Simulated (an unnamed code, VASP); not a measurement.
# Fe: VASP beside the unnamed code

File POSCAR:

```
Fe
1.0
    3.2209691390      0.0000000000      0.0000000000
   -1.6104845695      2.7894410992      0.0000000000
    0.0000000000      0.0000000000      5.3145990793
Fe
4
Direct
    0.3333333333      0.6666666667      0.4375000000
    0.6666666667      0.3333333333      0.9375000000
    0.6666666667      0.3333333333      0.5625000000
    0.3333333333      0.6666666667      0.0625000000
```

Contents of INCAR.step1:

```
SYSTEM = Fe
PREC     = Accurate       ! precision mode
ENCUT    = 600            ! plane-wave cutoff, eV
ISMEAR   = 0              ! smearing method
SIGMA    = 0.1            ! smearing width, eV
LREAL    = .FALSE.        ! projectors in reciprocal space
LASPH    = .TRUE.         ! aspherical terms in the spheres
NELM     = 100            ! most SCF steps
GGA      = PE             ! functional
ALGO     = Normal         ! electronic algorithm
EDIFF    = 1E-4           ! SCF threshold, eV
LWAVE    = .TRUE.         ! write WAVECAR
LCHARG   = .FALSE.        ! write CHGCAR
```

INCAR.step2

```
SYSTEM = Fe
PREC     = Accurate       ! precision mode
ENCUT    = 600            ! plane-wave cutoff, eV
EDIFF    = 1E-6           ! SCF threshold, eV
ISMEAR   = 0              ! smearing method
SIGMA    = 0.1            ! smearing width, eV
LREAL    = .FALSE.        ! projectors in reciprocal space
LASPH    = .TRUE.         ! aspherical terms in the spheres
NELM     = 100            ! most SCF steps
ALGO     = Normal         ! electronic algorithm
ISIF     = 3              ! what is computed and relaxed
LWAVE    = .FALSE.        ! write WAVECAR
LCHARG   = .FALSE.        ! write CHGCAR
METAGGA  = R2SCAN         ! meta-GGA
LMIXTAU  = .TRUE.       
IBRION   = 2              ! ionic algorithm
NSW      = 90             ! ionic steps
EDIFFG   = -0.04          ! ionic threshold
ISTART   = 1
```

The input KPOINTS:

```
regular mesh
0
G
  6 6 4
  0 0 0
```

Input for the unnamed code:

```yaml
crystal:
  lattice:
    - [3.220969139, 0.0, 0.0]
    - [-1.6104845695, 2.7894410992, 0.0]
    - [0.0, 0.0, 5.3145990793]
  atoms:
    - { symbol: Fe, position: [0.3333333333, 0.6666666667, 0.4375] }
    - { symbol: Fe, position: [0.6666666667, 0.3333333333, 0.9375] }
    - { symbol: Fe, position: [0.6666666667, 0.3333333333, 0.5625] }
    - { symbol: Fe, position: [0.3333333333, 0.6666666667, 0.0625] }
basis:
  ecutwfc: 500
kpoints:
  mp_grid: { grid: [6, 6, 4] }
hamiltonian:
  xc: r2scan
scf:
  occupations: { method: gaussian, width: 0.1 }
  lower_state_search: "off"
output:
  forces: true
  stress: true
  eigenvalues: true
relax:
  adjacent_minimum: "off"
  f_tol: 0.04
  max_steps: 70
  cell: { stress_tol: 0.4 }
```

Alike in both runs: task relaxation of cell and atoms; functional r2SCAN; k mesh 6 × 6 × 4; occupations gaussian, width 0.1 eV; no spin polarisation.

|  | VASP | unnamed code |
| --- | --- | --- |
| version | VASP 6.6.1 | unnamed code |
| potentials or method | VASP PAW PBE potentials, release 64 (Fe), cutoff 600 eV | scalar-relativistic, plane waves, PAW |
| valence electrons in the cell | 32 | 64 |

|  | VASP | unnamed code | unnamed code less VASP |
| --- | --- | --- | --- |
| gap on the k mesh at the Fermi level, each at its own relaxed structure (eV) | none | none | - |
| relaxed volume (Å³/atom) | 13.79 | 13.48 | -0.303 |
| relaxed cell length with the largest relative difference (Å) | 5.581 | 4.836 | -0.7454 |

VASP's potentials were made for PBE, not for r2SCAN. A gap of «none» marks a metal or a gap that the smearing closes. One of these differences is far larger than is usual between the two programs; its cause wasn't traced. VASP's potentials hold 32 valence electrons a cell and the unnamed code's 64, so a difference there can come from the potentials and not from the codes.

The k mesh is coarse, so the values compare programs but aren't converged. Noted on VASP's run: the volume moved by over 15 %.
